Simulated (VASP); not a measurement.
# Tl (P6_3/mmc) in VASP: a series of runs

Tl is run at these levels: LDA; tasks: relaxation of volume and atoms at fixed shape, single point.

All numbers are computed with VASP 6.6.1; they aren't measurements. Logs are shortened: lines on timing, memory, paths and dates and some standing lists are left out, and cuts for length are marked.

## (1) The cell of the first run

Symmetry: P6_3/mmc, No. 194, hexagonal system. The conventional cell has a = 3.456 Å, b = 3.456 Å, c = 5.525 Å, α = 90.00°, β = 90.00°, γ = 120.00°. Tl (site symmetry -6m2) has 12 Tl at 3.41 to 3.46 Å within 4.5 Å.

## (2) Relaxation of volume and atoms at fixed shape, LDA

Contents of INCAR:

```
ALGO     = Normal         # electronic algorithm
EDIFF    = 1E-7           # SCF threshold, eV
EDIFFG   = -0.02          # ionic threshold
ENCUT    = 500            # plane-wave cutoff, eV
GGA      = CA             # functional
GGA_COMPAT= F            
IBRION   = 2              # ionic algorithm
ISIF     = 8              # what is computed and relaxed
ISMEAR   = -1             # smearing method
LASPH    = T              # aspherical terms in the spheres
LCHARG   = F              # write CHGCAR
LREAL    = F              # projectors in reciprocal space
LWAVE    = F              # write WAVECAR
NELM     = 120            # most SCF steps
NELMIN   = 4            
NSW      = 80             # ionic steps
PREC     = Accurate       # precision mode
SIGMA    = 0.05           # smearing width, eV
```

Contents of KPOINTS:

```
k-points
0
Gamma
  8 8 5
```

Contents of POSCAR:

```
Tl
1.0
    3.4560000000      0.0000000000      0.0000000000
   -1.7280000000      2.9929840000      0.0000000000
    0.0000000000      0.0000000000      5.5250000000
Tl
2
Direct
    0.3333333333      0.6666666667      0.2500000000
    0.6666666667      0.3333333333      0.7500000000
```

Potentials or basis: VASP PAW LDA potentials, release 64 (Tl_d).

The run is started by

```
$ cat potpaw_LDA.64/Tl_d/POTCAR > POTCAR
$ mpirun -np 1 vasp_std > vasp.out
```

OUTCAR:

```text
EDIFF = 1E-7
   EDIFFG = -0.02
   ENCUT = 500
   GGA = CA
   IBRION = 2
   ISIF = 8
   ISMEAR = -1
   LASPH = T
   LREAL = F
   NELM = 120
   NELMIN = 4
   NSW = 80
   PREC = Accurate

 ion  position               nearest neighbor table
   1  0.333  0.667  0.250-   2 3.41   2 3.41   2 3.41   2 3.41   2 3.41   2 3.41
   2  0.667  0.333  0.750-   1 3.41   1 3.41   1 3.41   1 3.41   1 3.41   1 3.41

  LATTYP: Found a hexagonal cell.
 ALAT       =     3.4560000000
 C/A-ratio  =     1.5986689815

  Lattice vectors:

 A1 = (   3.4560000000,   0.0000000000,   0.0000000000)
 A2 = (  -1.7280000000,   2.9929840000,   0.0000000000)
 A3 = (   0.0000000000,   0.0000000000,   5.5250000000)

Analysis of symmetry for initial positions (statically):
=====================================================================
 Subroutine PRICEL returns:
 Original cell was already a primitive cell.

 Routine SETGRP: Setting up the symmetry group for a
 hexagonal supercell.

 Subroutine GETGRP returns: Found 24 space group operations
 (whereof 12 operations were pure point group operations)
 out of a pool of 24 trial point group operations.

The static configuration has the point symmetry D_3d.
 The point group associated with its full space group is D_6h.

Analysis of symmetry for dynamics (positions and initial velocities):
=====================================================================
 Subroutine PRICEL returns:
 Original cell was already a primitive cell.

 Routine SETGRP: Setting up the symmetry group for a
 hexagonal supercell.

 Subroutine GETGRP returns: Found 24 space group operations
 (whereof 12 operations were pure point group operations)
 out of a pool of 24 trial point group operations.

The dynamic configuration has the point symmetry D_3d.
 The point group associated with its full space group is D_6h.

 Subroutine INISYM returns: Found 24 space group operations
 (whereof 12 operations are pure point group operations),
 and found     1 'primitive' translations

----------------------------------------------------------------------------------------

                                     Primitive cell

  volume of cell :      57.1492

  direct lattice vectors                    reciprocal lattice vectors
     3.456000000  0.000000000  0.000000000     0.289351852  0.167057358  0.000000000
    -1.728000000  2.992984000  0.000000000     0.000000000  0.334114716  0.000000000
     0.000000000  0.000000000  5.525000000     0.000000000  0.000000000  0.180995475

  length of vectors
     3.456000000  3.456000177  5.525000000     0.334114733  0.334114716  0.180995475

  position of ions in fractional coordinates (direct lattice)
     0.333333333  0.666666667  0.250000000
     0.666666667  0.333333333  0.750000000

  ion indices of the primitive-cell ions
   primitive index   ion index
                 1           1
                 2           2

----------------------------------------------------------------------------------------

 KPOINTS: k-points

Automatic generation of k-mesh.
 Grid dimensions read from file:
 generate k-points for:    8    8    5

 Generating k-lattice:

  Cartesian coordinates                     Fractional coordinates (reciprocal lattice)
     0.036168981  0.020882170  0.000000000     0.125000000  0.000000000  0.000000000
     0.000000000  0.041764340  0.000000000     0.000000000  0.125000000  0.000000000
     0.000000000  0.000000000  0.036199095     0.000000000  0.000000000  0.200000000

  Length of vectors
     0.041764342  0.041764340  0.036199095

[... 46 lines left out ...]
   ICHARG =      2    charge: 1-file 2-atom 10-const
   ISPIN  =      1    spin polarized calculation?
   LNONCOLLINEAR =      F non collinear calculations
   LSORBIT =      F    spin-orbit coupling
   LASPH  =      T    aspherical Exc in radial PAW
   ENCUT  =  500.0 eV  36.75 Ry    6.06 a.u.   6.30  6.30 10.07*2*pi/ulx,y,z
   NELM   =    120;   NELMIN=  4; NELMDL= -5     # of ELM steps
   EDIFF  = 0.1E-06   stopping-criterion for ELM
   LREAL  =      F    real-space projection
   EDIFFG = -.2E-01   stopping-criterion for IOM
   NSW    =     80    number of steps for IOM
   IBRION =      2    ionic relax: 0-MD 1-quasi-New 2-CG
   NFREE  =      1    steps in history (QN), initial steepest desc. (CG)
   ISIF   =      8    stress and relaxation
   ISYM   =      2    0-nonsym 1-usesym 2-fastsym
   POTIM  = 0.5000    time-step for ionic-motion
   TEBEG  =    0.0;   TEEND  =   0.0 temperature during run
   PSTRESS=    0.0 pullay stress
   NELECT =      26.0000    total number of electrons
   NUPDOWN=      -1.0000    fix difference up-down
   EMIN   =  10.00;   EMAX   =-10.00  energy-range for DOS
   EFERMI =   0.00;   METHOD = LEGACY
   ISMEAR =    -1;   SIGMA  =   0.05  broadening in eV -4-tet -1-fermi 0-gaus
   EFERMI_NEDOS =   21; number of points for ismear=-14 and -15
   IALGO  =     38    algorithm
   IMIX   =      4    mixing-type and parameters
     AMIX     =   0.40;   BMIX     =  1.00
     AMIX_MAG =   1.60;   BMIX_MAG =  1.00
  volume/ion in A,a.u.               =      28.57       192.83
  Fermi-wavevector in a.u.,A,eV,Ry     =   1.259107  2.379366 21.569986  1.585349
  Thomas-Fermi vector in A             =   2.392683
   LORBIT       =      0    0 simple, 1 ext, 2 COOP (PROOUT), +10 PAW based schemes
   GGA     = CA    functional components
   LHFCALC =     F    Hartree Fock is set to
   AEXX    =    0.0000 exact exchange contribution
   IVDW    =     0    specifies the selected vdW correction
   LEPSILON=     F    determine dielectric tensor
   LRPA    =     F    only Hartree local field effects (RPA)
 conjugate gradient relaxation of ions
 non-spin polarized calculation
  energy-cutoff  :      500.00
  volume of cell :       57.15
 maximum number of plane-waves:      1464
 NGX is ok and might be reduce to    28

--------------------------------------- Ionic step        1  -------------------------------------------

 number of electron      25.9999994 magnetization

 Free energy of the ion-electron system (eV)
  ---------------------------------------------------
  ext. energy  EPLUGINS =         0.00000000
  ---------------------------------------------------
  free energy    TOTEN  =        -5.82952111 eV

  energy without entropy =       -5.82036112  energy(sigma->0) =       -5.82494111

------------------------ aborting loop because EDIFF is reached ----------------------------------------

  FORCE on cell =-STRESS in cart. coord.  units (eV):
  Direction    XX          YY          ZZ          XY          YZ          ZX
  --------------------------------------------------------------------------------------
  -------------------------------------------------------------------------------------
  Total       -0.6766277     -0.6766278     -0.2182985      0.0000000     -0.0000000      0.0000000
  in kB      -18.9692398    -18.9692424     -6.1199920      0.0000000     -0.0000000      0.0000000
  external PRESSURE =     -14.6861581 kB  Pullay stress =       0.0000000 kB

 VOLUME and BASIS-vectors are now :
 -----------------------------------------------------------------------------
  energy-cutoff  :      500.00
  volume of cell :       57.15
      direct lattice vectors                 reciprocal lattice vectors
     3.456000000  0.000000000  0.000000000     0.289351852  0.167057358  0.000000000
    -1.728000000  2.992984000  0.000000000     0.000000000  0.334114716  0.000000000
     0.000000000  0.000000000  5.525000000     0.000000000  0.000000000  0.180995475

 POSITION                                       TOTAL-FORCE (eV/Angst)
 -----------------------------------------------------------------------------------
     -0.00000      1.99532      1.38125        -0.000000      0.000000      0.000000
      1.72800      0.99766      4.14375         0.000000     -0.000000      0.000000
 -----------------------------------------------------------------------------------
    total drift:                               -0.000000      0.000000      0.000000

  FREE ENERGIE OF THE ION-ELECTRON SYSTEM (eV)
  ---------------------------------------------------
  free  energy   TOTEN  =        -5.8295211059 eV

  energy  without entropy=       -5.8203611219  energy(sigma->0) =       -5.82494111

--------------------------------------- Ionic step        2  -------------------------------------------

 number of electron      25.9999998 magnetization

 Free energy of the ion-electron system (eV)
  ---------------------------------------------------
  ext. energy  EPLUGINS =         0.00000000
  ---------------------------------------------------
  free energy    TOTEN  =        -5.83986620 eV

  energy without entropy =       -5.83055730  energy(sigma->0) =       -5.83521175

 E-fermi :   6.7427     XC(G=0): -10.6974

 val. band max:        6.7342380551   @ k =   0.2500   0.2500   0.4000
 cond. band min:       6.7596723428   @ k =   0.2500   0.2500   0.2000
 fundamental gap:      0.0254342877
 Fermi energy:         6.7426921807

 k-point     1 :       0.0000    0.0000    0.0000
  band No.  band energies     occupation
      1      -5.1386      2.00000
      2      -4.8591      2.00000
      3      -4.8577      2.00000
      4      -4.8577      2.00000
      5      -4.7972      2.00000
      6      -4.7972      2.00000
[... 457 lines left out ...]
      4      -4.9471      2.00000
      5      -4.7001      2.00000
      6      -4.5400      2.00000
[... 9 lines left out ...]
     16      12.1533      0.00000
     17      13.4114      0.00000

 [... further k-points ...]
[... 5 lines left out ...]
  --------------------------------------------------------------------------------------
  -------------------------------------------------------------------------------------
  Total       -0.1956472     -0.1956472      0.3610364      0.0000000     -0.0000000      0.0000000
  in kB       -5.6982546     -5.6982554     10.5152426      0.0000000     -0.0000000      0.0000000
  external PRESSURE =      -0.2937558 kB  Pullay stress =       0.0000000 kB

 VOLUME and BASIS-vectors are now :
 -----------------------------------------------------------------------------
  energy-cutoff  :      500.00
  volume of cell :       55.01
      direct lattice vectors                 reciprocal lattice vectors
     3.412330023  0.000000000  0.000000000     0.293054890  0.169195308  0.000000000
    -1.706165012  2.955164688  0.000000000     0.000000000  0.338390616  0.000000000
     0.000000000  0.000000000  5.455186163     0.000000000  0.000000000  0.183311801

 POSITION                                       TOTAL-FORCE (eV/Angst)
 -----------------------------------------------------------------------------------
     -0.00000      1.97011      1.36380         0.000000     -0.000000      0.000000
      1.70617      0.98505      4.09139        -0.000000      0.000000      0.000000
 -----------------------------------------------------------------------------------
    total drift:                               -0.000000      0.000000      0.000000

  FREE ENERGIE OF THE ION-ELECTRON SYSTEM (eV)
  ---------------------------------------------------
  free  energy   TOTEN  =        -5.8398661950 eV

  energy  without entropy=       -5.8305573022  energy(sigma->0) =       -5.83521175

 reached required accuracy - stopping structural energy minimisation
```

It took 32 s on 1 thread of Intel Xeon (Emerald Rapids), shared host; peak memory 0.17 GiB.

What came out:

```
Free energy                           : -5.8399 eV
Relaxed volume                        : 27.51 Å³/atom
Relaxed cell                          : a = 3.412 Å, b = 3.412 Å, c = 5.455 Å, α = 90.00°, β = 90.00°, γ = 120.00°
Space group after relaxing (to 0.1 Å) : P6_3/mmc (No. 194)
Energy gained by relaxing             : 5.2 meV/atom
Ionic steps                           : 2
Pressure after relaxing               : 0.0 GPa
Band gap on the k mesh                : zero (bands 13 and 14 overlap by 4.08 eV)
```

Stress tensor (GPa, compression positive):
```
-0.57  0.00  0.00
 0.00 -0.57  0.00
 0.00  0.00  1.05
```

The path:
```tsv
step	energy change (eV)	largest force (eV/Å)	pressure (GPa)	volume (Å³)
1	0.0000	0.0000	-1.47	57.15
2	-0.0103	0.0000	-0.03	55.01
```

Final structure:
```cif
data_structure
_symmetry_space_group_name_H-M 'P 1'
_symmetry_Int_Tables_number 1
_cell_length_a 3.4123
_cell_length_b 3.4123
_cell_length_c 5.4552
_cell_angle_alpha 90.000
_cell_angle_beta 90.000
_cell_angle_gamma 120.000
_cell_volume 55.01
loop_
_atom_site_label
_atom_site_type_symbol
_atom_site_fract_x
_atom_site_fract_y
_atom_site_fract_z
_atom_site_occupancy
Tl1 Tl 0.33333 0.66667 0.25000 1
Tl2 Tl 0.66667 0.33333 0.75000 1
```

Caveat: spin-orbit coupling is left out, which moves the levels of the heavy elements. LDA usually gives volumes a few per cent too small.

## (3) Single point, LDA

This run uses another cell than the first one, of 27.43 Å³/atom.

Contents of INCAR:

```
SYSTEM = Tl
PREC = Accurate
ENCUT = 500
EDIFF = 1E-6
ISMEAR = -1
SIGMA = 0.05
LREAL = .False.
LASPH = .True.
NELM = 120
ALGO = Normal
ISIF = 2
LWAVE = .False.
LCHARG = .False.
NBANDS = 20
GGA_COMPAT = .False.
```

Contents of KPOINTS:

```
regular mesh
0
Gamma
  8 8 5
  0 0 0
```

Contents of POSCAR:

```
Tl
1.0
    3.4092782397      0.0000000000      0.0000000000
   -1.7046391199      2.9525215642      0.0000000000
    0.0000000000      0.0000000000      5.4503071849
Tl
2
Direct
    0.3333333333      0.6666666667      0.2500000000
    0.6666666667      0.3333333333      0.7500000000
```

Potentials or basis: VASP PAW LDA potentials, release 64 (Tl_d).

The run is started by

```
$ cat potpaw_LDA.64/Tl_d/POTCAR > POTCAR
$ mpirun -np 1 vasp_std > vasp.out
```

OUTCAR:

```text
SYSTEM = Tl
   PREC = Accurate
   ENCUT = 500
   EDIFF = 1E-6
   ISMEAR = -1
   LREAL = .False.
   LASPH = .True.
   NELM = 120
   ISIF = 2

 ion  position               nearest neighbor table
   1  0.333  0.667  0.250-   2 3.36   2 3.36   2 3.36   2 3.36   2 3.36   2 3.36
   2  0.667  0.333  0.750-   1 3.36   1 3.36   1 3.36   1 3.36   1 3.36   1 3.36

  LATTYP: Found a hexagonal cell.
 ALAT       =     3.4092782397
 C/A-ratio  =     1.5986689269

  Lattice vectors:

 A1 = (   3.4092782397,   0.0000000000,   0.0000000000)
 A2 = (  -1.7046391199,   2.9525215642,   0.0000000000)
 A3 = (   0.0000000000,   0.0000000000,   5.4503071849)

Analysis of symmetry for initial positions (statically):
=====================================================================
 Subroutine PRICEL returns:
 Original cell was already a primitive cell.

 Routine SETGRP: Setting up the symmetry group for a
 hexagonal supercell.

 Subroutine GETGRP returns: Found 24 space group operations
 (whereof 12 operations were pure point group operations)
 out of a pool of 24 trial point group operations.

[... 155 lines left out ...]

 Free energy of the ion-electron system (eV)
  ---------------------------------------------------
  ext. energy  EPLUGINS =         0.00000000
  ---------------------------------------------------
  free energy    TOTEN  =        -5.83858557 eV

  energy without entropy =       -5.82926690  energy(sigma->0) =       -5.83392623

 E-fermi :   6.7731     XC(G=0): -10.7109

 val. band max:        6.7658768568   @ k =   0.2500   0.2500   0.4000
 cond. band min:       6.7893302264   @ k =   0.2500   0.2500   0.2000
 fundamental gap:      0.0234533697
 Fermi energy:         6.7730925461

 k-point     1 :       0.0000    0.0000    0.0000
  band No.  band energies     occupation
      1      -5.1159      2.00000
      2      -4.8336      2.00000
      3      -4.8320      2.00000
      4      -4.8320      2.00000
      5      -4.7711      2.00000
      6      -4.7711      2.00000
[... 541 lines left out ...]
     19      15.5544      0.00000
     20      16.0595      0.00000

 [... further k-points ...]
[... 5 lines left out ...]
  --------------------------------------------------------------------------------------
  -------------------------------------------------------------------------------------
  Total       -0.1462577     -0.1462577      0.4171621      0.0000000      0.0000000      0.0000000
  in kB       -4.2712273     -4.2712273     12.1825703      0.0000000      0.0000000      0.0000000
  external PRESSURE =       1.2133719 kB  Pullay stress =       0.0000000 kB

 VOLUME and BASIS-vectors are now :
 -----------------------------------------------------------------------------
  energy-cutoff  :      500.00
  volume of cell :       54.86
      direct lattice vectors                 reciprocal lattice vectors
     3.409278240  0.000000000  0.000000000     0.293317215  0.169346773  0.000000000
    -1.704639120  2.952521564  0.000000000     0.000000000  0.338693547  0.000000000
     0.000000000  0.000000000  5.450307185     0.000000000  0.000000000  0.183475897

 POSITION                                       TOTAL-FORCE (eV/Angst)
 -----------------------------------------------------------------------------------
     -0.00000      1.96835      1.36258         0.000000     -0.000000      0.000000
      1.70464      0.98417      4.08773        -0.000000      0.000000      0.000000
 -----------------------------------------------------------------------------------
    total drift:                               -0.000000      0.000000      0.000000

  FREE ENERGIE OF THE ION-ELECTRON SYSTEM (eV)
  ---------------------------------------------------
  free  energy   TOTEN  =        -5.8385855677 eV

  energy  without entropy=       -5.8292668969  energy(sigma->0) =       -5.83392623
```

OSZICAR:

```text
N       E                     dE             d eps       ncg     rms          rms(c)
DAV:   1     0.129810729444E+03    0.12981E+03   -0.14006E+04  1208   0.120E+03
DAV:   2    -0.329370154004E+01   -0.13310E+03   -0.13040E+03  1316   0.274E+02
DAV:   3    -0.589621109715E+01   -0.26025E+01   -0.25942E+01  1412   0.339E+01
DAV:   4    -0.591093272298E+01   -0.14722E-01   -0.14721E-01  1276   0.283E+00
DAV:   5    -0.591112126746E+01   -0.18854E-03   -0.18854E-03  1324   0.320E-01    0.354E+00
DAV:   6    -0.585120633624E+01    0.59915E-01   -0.96965E-02  1280   0.245E+00    0.245E+00
DAV:   7    -0.583970305871E+01    0.11503E-01   -0.41333E-02  1268   0.157E+00    0.766E-01
DAV:   8    -0.583858432351E+01    0.11187E-02   -0.39082E-03  1272   0.490E-01    0.415E-02
DAV:   9    -0.583858642021E+01   -0.20967E-05   -0.20755E-05  1328   0.383E-02    0.985E-03
DAV:  10    -0.583858556769E+01    0.85252E-06   -0.11349E-06   804   0.928E-03
   1 F= -.58385856E+01 E0= -.58339262E+01  d E =-.931867E-02
```

stdout:

```text
POSCAR found type information on POSCAR Tl
 POSCAR found :  1 types and       2 ions
 scaLAPACK will be used
 LDA part: xc-table for (Slater(with rela. corr.)+CA(PZ))
 , standard interpolation
 POSCAR, INCAR and KPOINTS ok, starting setup
 FFT: planning ... GRIDC
 FFT: planning ... GRID_SOFT
 FFT: planning ... GRID
 WAVECAR not read
 entering main loop
```

It took 18 s on 1 thread of Intel Xeon 8481C, shared host; peak memory 0.16 GiB.

Results:

```
Free energy            : -5.8386 eV
Pressure               : 0.1 GPa
Band gap on the k mesh : zero (bands 13 and 14 overlap by 4.09 eV)
```

Caveat: spin-orbit coupling is left out, which moves the levels of the heavy elements.

The gap in the log of VASP goes by the Fermi energy; the results here count the filled bands.